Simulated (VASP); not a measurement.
# CmSi (Pm-3m) in VASP: notebook

CmSi is run at these levels: PBE+U; tasks: single point.

All numbers are computed with VASP 6.6.1; they aren't measurements. Logs are shortened: lines on timing, memory, paths and dates and some standing lists are left out, and cuts for length are marked.

## Step 1: The cell of the first run

The structure is cubic, space group Pm-3m (No. 221). The conventional cell has a = 3.674 Å, b = 3.674 Å, c = 3.674 Å, α = 90.00°, β = 90.00°, γ = 90.00°. Within 4.2 Å of Cm (site symmetry m-3m) lie 8 Si at 3.18 Å and 6 Cm at 3.67 Å. Si (site symmetry m-3m) has 8 Cm at 3.18 Å and 6 Si at 3.67 Å within 4.2 Å.

## Step 2: Single point, PBE+U, collinear spin

Input file INCAR:

```
ALGO = Normal ; EDIFF = 1E-6
ENCUT = 520 ; GGA = PE
ISIF = 2 ; ISMEAR = 0
ISPIN = 2 ; LASPH = T
LCHARG = T ; LDAU = T
LDAUJ = 0 0 ; LDAUL = 3 -1
LDAUPRINT = 1 ; LDAUTYPE = 2
LDAUU = 4 0 ; LELF = T
LMAXMIX = 6 ; LORBIT = 11
LREAL = F ; LVHAR = T
LWAVE = F ; MAGMOM = 7 0
NBANDS = 22 ; NELM = 150
PREC = Accurate ; SIGMA = 0.05
```

Input file KPOINTS:

```
k-points
0
Gamma
  8 8 8
```

Input file POSCAR:

```
CmSi
1.0
    3.6738847712      0.0000000000      0.0000000000
    0.0000000000      3.6738847712      0.0000000000
    0.0000000000      0.0000000000      3.6738847712
Cm Si
1 1
Direct
    0.0000000000      0.0000000000      0.0000000000
    0.5000000000      0.5000000000      0.5000000000
```

Potentials or basis: VASP PAW PBE potentials, release 64 (Cm, Si).

The run is started by

```bash
$ cat potpaw_PBE.64/Cm/POTCAR potpaw_PBE.64/Si/POTCAR > POTCAR
$ mpirun -np 1 vasp_std > vasp.out
```

OUTCAR:

```text
EDIFF = 1E-6
   ENCUT = 520
   GGA = PE
   ISIF = 2
   ISMEAR = 0
   ISPIN = 2
   LASPH = T
   LORBIT = 11
   LREAL = F
   NELM = 150
   PREC = Accurate

 ion  position               nearest neighbor table
   1  0.000  0.000  0.000-   2 3.18   2 3.18   2 3.18   2 3.18   2 3.18   2 3.18   2 3.18   2 3.18

   2  0.500  0.500  0.500-   1 3.18   1 3.18   1 3.18   1 3.18   1 3.18   1 3.18   1 3.18   1 3.18

  LATTYP: Found a simple cubic cell.
 ALAT       =     3.6738847712

  Lattice vectors:

 A1 = (   3.6738847712,   0.0000000000,   0.0000000000)
 A2 = (   0.0000000000,   3.6738847712,   0.0000000000)
 A3 = (   0.0000000000,   0.0000000000,   3.6738847712)

Analysis of symmetry for initial positions (statically):
=====================================================================
 Subroutine PRICEL returns:
 Original cell was already a primitive cell.

 Routine SETGRP: Setting up the symmetry group for a
 simple cubic supercell.

 Subroutine GETGRP returns: Found 48 space group operations
 (whereof 48 operations were pure point group operations)
 out of a pool of 48 trial point group operations.

The static configuration has the point symmetry O_h .

Analysis of symmetry for dynamics (positions and initial velocities):
=====================================================================
 Subroutine PRICEL returns:
 Original cell was already a primitive cell.

 Routine SETGRP: Setting up the symmetry group for a
 simple cubic supercell.

 Subroutine GETGRP returns: Found 48 space group operations
 (whereof 48 operations were pure point group operations)
 out of a pool of 48 trial point group operations.

[... 190 lines left out ...]
  o =  0.9856  v = -0.0005  0.0000 -0.0004  0.9642 -0.1624  0.0000  0.2097  0.0000  0.0000  0.0000  0.0000  0.0000  0.0000  0.0000      0.0000  0.0000  0.0000  0.0000  0.0000  0.0000  0.0000  0.0000  0.0000  0.0000  0.0000  0.0000  0.0000  0.0000
  o =  0.9856  v =  0.7906 -0.0000  0.6124 -0.0007 -0.0030  0.0000  0.0039  0.0000  0.0000  0.0000  0.0000  0.0000  0.0000  0.0000      0.0000  0.0000  0.0000  0.0000  0.0000  0.0000  0.0000  0.0000  0.0000  0.0000  0.0000  0.0000  0.0000  0.0000
  o =  0.9856  v = -0.0039  0.0000 -0.0030 -0.2652 -0.5904  0.0000  0.7622  0.0000  0.0000  0.0000  0.0000  0.0000  0.0000  0.0000      0.0000  0.0000  0.0000  0.0000  0.0000  0.0000  0.0000  0.0000  0.0000  0.0000  0.0000  0.0000  0.0000  0.0000
  o =  0.9871  v =  0.0000  1.0000  0.0000 -0.0000 -0.0000 -0.0000 -0.0000  0.0000  0.0000  0.0000  0.0000  0.0000  0.0000  0.0000      0.0000  0.0000  0.0000  0.0000  0.0000  0.0000  0.0000  0.0000  0.0000  0.0000  0.0000  0.0000  0.0000  0.0000
  o =  0.9908  v =  0.0000  0.0000  0.0000 -0.0000 -0.1361  0.9851 -0.1055  0.0000  0.0000  0.0000  0.0000  0.0000  0.0000  0.0000      0.0000  0.0000  0.0000  0.0000  0.0000  0.0000  0.0000  0.0000  0.0000  0.0000  0.0000  0.0000  0.0000  0.0000
  o =  0.9908  v =  0.6124 -0.0000 -0.7906  0.0000 -0.0000 -0.0000 -0.0000  0.0000  0.0000  0.0000  0.0000  0.0000  0.0000  0.0000      0.0000  0.0000  0.0000  0.0000  0.0000  0.0000  0.0000  0.0000  0.0000  0.0000  0.0000  0.0000  0.0000  0.0000
  o =  0.9908  v = -0.0000 -0.0000  0.0000 -0.0000 -0.7788 -0.1722 -0.6032  0.0000  0.0000  0.0000  0.0000  0.0000  0.0000  0.0000      0.0000  0.0000  0.0000  0.0000  0.0000  0.0000  0.0000  0.0000  0.0000  0.0000  0.0000  0.0000  0.0000  0.0000

 number of electron      22.0000001 magnetization       7.3496468

 Free energy of the ion-electron system (eV)
  ---------------------------------------------------
  ext. energy  EPLUGINS =         0.00000000
  ---------------------------------------------------
  free energy    TOTEN  =       -23.25323881 eV

  energy without entropy =      -23.24941051  energy(sigma->0) =      -23.25132466

 E-fermi :   8.5497     XC(G=0): -10.5997

 val. band max:        8.5383104194   @ k =   0.5000   0.5000   0.1250
 cond. band min:       8.5522380731   @ k =   0.5000   0.2500   0.2500
 fundamental gap:      0.0139276537
 Fermi energy:         8.5497089600

 spin component 1

 k-point     1 :       0.0000    0.0000    0.0000
  band No.  band energies     occupation
      1     -43.8454      1.00000
      2     -13.4251      1.00000
      3     -13.4251      1.00000
      4     -13.4251      1.00000
      5      -0.8785      1.00000
      6       3.4139      1.00000
[... 1193 lines left out ...]
     21      16.5638      0.00000
     22      18.9403      0.00000

 [... further k-points ...]

------------------------ aborting loop because EDIFF is reached ----------------------------------------

  FORCE on cell =-STRESS in cart. coord.  units (eV):
  Direction    XX          YY          ZZ          XY          YZ          ZX
  --------------------------------------------------------------------------------------
  -------------------------------------------------------------------------------------
  Total       -1.2781838     -1.2781838     -1.2781838     -0.0000000      0.0000000     -0.0000000
  in kB      -41.2978356    -41.2978356    -41.2978356     -0.0000000      0.0000000     -0.0000000
  external PRESSURE =     -41.2978356 kB  Pullay stress =       0.0000000 kB

 VOLUME and BASIS-vectors are now :
 -----------------------------------------------------------------------------
  energy-cutoff  :      520.00
  volume of cell :       49.59
      direct lattice vectors                 reciprocal lattice vectors
     3.673884771  0.000000000  0.000000000     0.272191444  0.000000000  0.000000000
     0.000000000  3.673884771  0.000000000     0.000000000  0.272191444  0.000000000
     0.000000000  0.000000000  3.673884771     0.000000000  0.000000000  0.272191444

 POSITION                                       TOTAL-FORCE (eV/Angst)
 -----------------------------------------------------------------------------------
      0.00000      0.00000      0.00000         0.000000      0.000000      0.000000
      1.83694      1.83694      1.83694         0.000000      0.000000      0.000000
 -----------------------------------------------------------------------------------
    total drift:                               -0.000000     -0.000000     -0.000000

  FREE ENERGIE OF THE ION-ELECTRON SYSTEM (eV)
  ---------------------------------------------------
  free  energy   TOTEN  =       -23.2532388092 eV

  energy  without entropy=      -23.2494105101  energy(sigma->0) =      -23.25132466

 total charge

# of ion       s       p       d       f       tot
--------------------------------------------------
    1        2.187   6.222   0.753   6.962  16.124
    2        0.816   0.777   0.000   0.000   1.594
--------------------------------------------------
tot          3.003   6.999   0.753   6.962  17.717

 magnetization (x)

# of ion       s       p       d       f       tot
--------------------------------------------------
    1        0.039  -0.092   0.233   6.841   7.021
    2       -0.009  -0.017   0.000   0.000  -0.026
--------------------------------------------------
tot          0.030  -0.109   0.233   6.841   6.994
```

OSZICAR:

```text
N       E                     dE             d eps       ncg     rms          rms(c)
DAV:   1     0.154929383550E+03    0.15493E+03   -0.93079E+03  3136   0.121E+03
DAV:   2     0.370619188132E+01   -0.15122E+03   -0.13951E+03  3338   0.251E+02
[... 15 lines left out ...]
DAV:  18    -0.232530460213E+02    0.30216E-03   -0.95914E-04  4036   0.303E-01    0.282E-01
DAV:  19    -0.232532380301E+02   -0.19201E-03   -0.41829E-04  4720   0.186E-01    0.947E-02
DAV:  20    -0.232532044901E+02    0.33540E-04   -0.20443E-04  4026   0.125E-01    0.340E-02
DAV:  21    -0.232532320796E+02   -0.27590E-04   -0.24369E-05  4144   0.475E-02    0.177E-02
DAV:  22    -0.232532394557E+02   -0.73761E-05   -0.10389E-05  4152   0.329E-02    0.349E-02
DAV:  23    -0.232532388092E+02    0.64650E-06   -0.32061E-06  3588   0.141E-02
   1 F= -.23253239E+02 E0= -.23251325E+02  d E =-.382830E-02  mag=     7.3498
```

Run time: 53 s. Hardware: 1 thread of Intel Xeon 6975P-C (Granite Rapids), shared host; peak memory 0.23 GiB.

What came out:

| Quantity | Value |
| --- | --- |
| Free energy | -23.2532 eV |
| Pressure | -4.1 GPa |
| Net moment | 7.35 μB per cell |
| Site moments | Cm +7.02; Si -0.03 μB |
| Valence electrons inside the program's atomic spheres | Cm 16.12; Si 1.59 |

Eigenvalues of the final occupation matrices:
| site | spin | trace | eigenvalues |
| --- | --- | --- | --- |
| site 1 f | 1 | 6.92 | 0.99 0.99 0.99 0.99 0.99 0.99 0.99 |
| site 1 f | 2 | 0.06 | 0.01 0.01 0.01 0.01 0.01 0.01 0.02 |

Caveat: the magnetic or orbital state may not be the lowest; the cell stands under tension; spin-orbit coupling is left out, which moves the levels of the heavy elements; the U is typed as a test and isn't derived for this compound.

## Step 3: Single point, PBE+U, collinear spin

This run uses another cell than the first one, of 23.26 Å³/atom.

Input file INCAR:

```
SYSTEM = CmSi
ALGO = Normal
EDIFF = 1E-6
ENCUT = 520
GGA = PE
ISIF = 2
ISMEAR = 0
ISPIN = 2
LASPH = .TRUE.
LCHARG = .TRUE.
LDAU = .TRUE.
LDAUJ = 0 0
LDAUL = 3 -1
LDAUPRINT = 1
LDAUTYPE = 2
LDAUU = 4 0
LELF = .TRUE.
LMAXMIX = 6
LORBIT = 11
LREAL = .FALSE.
LVHAR = .TRUE.
LWAVE = .FALSE.
MAGMOM = 7.69 0
NBANDS = 22
NELM = 150
PREC = Accurate
SIGMA = 0.05
```

Input file KPOINTS:

```
k-points
0
G
  6 6 6
  0 0 0
```

Input file POSCAR:

```
CmSi
1.0
    3.5965916743      0.0000000000      0.0000000000
    0.0000000000      3.5965916743      0.0000000000
    0.0000000000      0.0000000000      3.5965916743
Cm Si
1 1
Direct
    0.0000000000      0.0000000000      0.0000000000
    0.5000000000      0.5000000000      0.5000000000
```

Potentials or basis: VASP PAW PBE potentials, release 64 (Cm, Si).

The run is started by

```bash
$ cat potpaw_PBE.64/Cm/POTCAR potpaw_PBE.64/Si/POTCAR > POTCAR
$ mpirun -np 1 vasp_std > vasp.out
```

OUTCAR:

```text
SYSTEM = CmSi
   EDIFF = 1E-6
   ENCUT = 520
   GGA = PE
   ISIF = 2
   ISMEAR = 0
   ISPIN = 2
   LASPH = .TRUE.
   LORBIT = 11
   LREAL = .FALSE.
   NELM = 150
   PREC = Accurate

 ion  position               nearest neighbor table
   1  0.000  0.000  0.000-   2 3.11   2 3.11   2 3.11   2 3.11   2 3.11   2 3.11   2 3.11   2 3.11

   2  0.500  0.500  0.500-   1 3.11   1 3.11   1 3.11   1 3.11   1 3.11   1 3.11   1 3.11   1 3.11

  LATTYP: Found a simple cubic cell.
 ALAT       =     3.5965916743

  Lattice vectors:

 A1 = (   3.5965916743,   0.0000000000,   0.0000000000)
 A2 = (   0.0000000000,   3.5965916743,   0.0000000000)
 A3 = (   0.0000000000,   0.0000000000,   3.5965916743)

Analysis of symmetry for initial positions (statically):
=====================================================================
 Subroutine PRICEL returns:
 Original cell was already a primitive cell.

 Routine SETGRP: Setting up the symmetry group for a
 simple cubic supercell.

 Subroutine GETGRP returns: Found 48 space group operations
 (whereof 48 operations were pure point group operations)
 out of a pool of 48 trial point group operations.

The static configuration has the point symmetry O_h .

Analysis of symmetry for dynamics (positions and initial velocities):
=====================================================================
 Subroutine PRICEL returns:
 Original cell was already a primitive cell.

 Routine SETGRP: Setting up the symmetry group for a
 simple cubic supercell.

 Subroutine GETGRP returns: Found 48 space group operations
 (whereof 48 operations were pure point group operations)
 out of a pool of 48 trial point group operations.

The dynamic configuration has the point symmetry O_h .

Analysis of structural, dynamic, and magnetic symmetry:
=====================================================================
 Subroutine PRICEL returns:
 Original cell was already a primitive cell.

[... 190 lines left out ...]
  ext. energy  EPLUGINS =         0.00000000
  ---------------------------------------------------
  free energy    TOTEN  =       -23.31338405 eV

  energy without entropy =      -23.31171295  energy(sigma->0) =      -23.31254850

 E-fermi :   9.2463     XC(G=0): -10.8990

 val. band max:        9.2459242398   @ k =   0.5000   0.1667   0.0000
 cond. band min:       9.2532595340   @ k =   0.3333   0.0000   0.0000
 fundamental gap:      0.0073352942
 Fermi energy:         9.2462720444

 spin component 1

 k-point     1 :       0.0000    0.0000    0.0000
  band No.  band energies     occupation
      1     -43.0052      1.00000
      2     -12.5742      1.00000
      3     -12.5742      1.00000
      4     -12.5742      1.00000
      5      -0.4468      1.00000
      6       4.2359      1.00000
[... 489 lines left out ...]
     21      17.3874      0.00000
     22      18.3751      0.00000
 Fermi energy:         9.2462720444

 spin component 2

 k-point     1 :       0.0000    0.0000    0.0000
  band No.  band energies     occupation
      1     -39.2025      1.00000
      2      -9.7524      1.00000
      3      -9.7524      1.00000
      4      -9.7524      1.00000
      5      -0.2468      1.00000
      6       8.8552      1.00000
[... 489 lines left out ...]
     21      18.8372      0.00000
     22      19.5492      0.00000

------------------------ aborting loop because EDIFF is reached ----------------------------------------

  FORCE on cell =-STRESS in cart. coord.  units (eV):
  Direction    XX          YY          ZZ          XY          YZ          ZX
  --------------------------------------------------------------------------------------
  -------------------------------------------------------------------------------------
  Total       -0.1482898     -0.1482898     -0.1482898     -0.0000000     -0.0000000      0.0000000
  in kB       -5.1067943     -5.1067943     -5.1067943     -0.0000000     -0.0000000      0.0000000
  external PRESSURE =      -5.1067943 kB  Pullay stress =       0.0000000 kB

 VOLUME and BASIS-vectors are now :
 -----------------------------------------------------------------------------
  energy-cutoff  :      520.00
  volume of cell :       46.52
      direct lattice vectors                 reciprocal lattice vectors
     3.596591674  0.000000000  0.000000000     0.278041015  0.000000000  0.000000000
     0.000000000  3.596591674  0.000000000     0.000000000  0.278041015  0.000000000
     0.000000000  0.000000000  3.596591674     0.000000000  0.000000000  0.278041015

 POSITION                                       TOTAL-FORCE (eV/Angst)
 -----------------------------------------------------------------------------------
      0.00000      0.00000      0.00000         0.000000      0.000000      0.000000
      1.79830      1.79830      1.79830         0.000000      0.000000      0.000000
 -----------------------------------------------------------------------------------
    total drift:                               -0.000000     -0.000000     -0.000000

  FREE ENERGIE OF THE ION-ELECTRON SYSTEM (eV)
  ---------------------------------------------------
  free  energy   TOTEN  =       -23.3133840501 eV

  energy  without entropy=      -23.3117129519  energy(sigma->0) =      -23.31254850

 total charge

# of ion       s       p       d       f       tot
--------------------------------------------------
    1        2.193   6.234   0.803   6.968  16.198
    2        0.814   0.802   0.000   0.000   1.616
--------------------------------------------------
tot          3.007   7.036   0.803   6.968  17.814

 magnetization (x)

# of ion       s       p       d       f       tot
--------------------------------------------------
    1        0.035  -0.084   0.221   6.818   6.991
    2       -0.015  -0.031   0.000   0.000  -0.046
--------------------------------------------------
tot          0.021  -0.114   0.221   6.818   6.945
```

Wall time 33 s (1 thread of Intel Xeon 6975P-C (Granite Rapids), shared host); peak memory 0.21 GiB.

Results:

| Quantity | Value |
| --- | --- |
| Free energy | -23.3134 eV |
| Pressure | -0.5 GPa |
| Net moment | 7.23 μB per cell |
| Site moments | Cm +6.99; Si -0.05 μB |
| Valence electrons inside the program's atomic spheres | Cm 16.20; Si 1.62 |

Levels at points of the mesh, in eV from the Fermi level:
Spin up:
| k point | band 13 | band 14 | band 15 | band 16 | band 17 | band 18 |
| --- | --- | --- | --- | --- | --- | --- |
| (0.00, 0.00, 0.00) | -1.44 | -1.44 | 1.86 | 1.86 | 1.86 | 4.22 |
| (0.50, 0.00, 0.00) | -4.76 | -0.42 | -0.42 | -0.33 | 4.98 | 5.24 |
| (0.50, 0.50, 0.00) | -1.64 | -1.61 | -1.61 | 1.78 | 1.78 | 2.99 |
| (0.50, 0.50, 0.50) | -3.89 | -3.89 | -3.66 | 4.65 | 4.65 | 4.65 |
Spin down:
```csv
k point,band 5,band 6,band 7,band 8,band 9,band 10
"(0.00, 0.00, 0.00)",-9.49,-0.39,-0.39,1.03,1.03,1.03
"(0.50, 0.00, 0.00)",-6.86,-4.88,0.08,0.08,1.06,1.80
"(0.50, 0.50, 0.00)",-7.29,-1.65,-1.65,-0.56,1.29,2.63
"(0.50, 0.50, 0.50)",-5.43,-3.54,-3.54,-3.54,2.72,2.72
```

Eigenvalues of the final occupation matrices:
| site | spin | trace | eigenvalues |
| --- | --- | --- | --- |
| site 1 f | 1 | 6.91 | 0.98 0.98 0.98 0.98 0.99 0.99 0.99 |
| site 1 f | 2 | 0.08 | 0.01 0.01 0.01 0.01 0.01 0.01 0.02 |

Caveat: the magnetic or orbital state may not be the lowest; spin-orbit coupling is left out, which moves the levels of the heavy elements; the U is typed as a test and isn't derived for this compound.
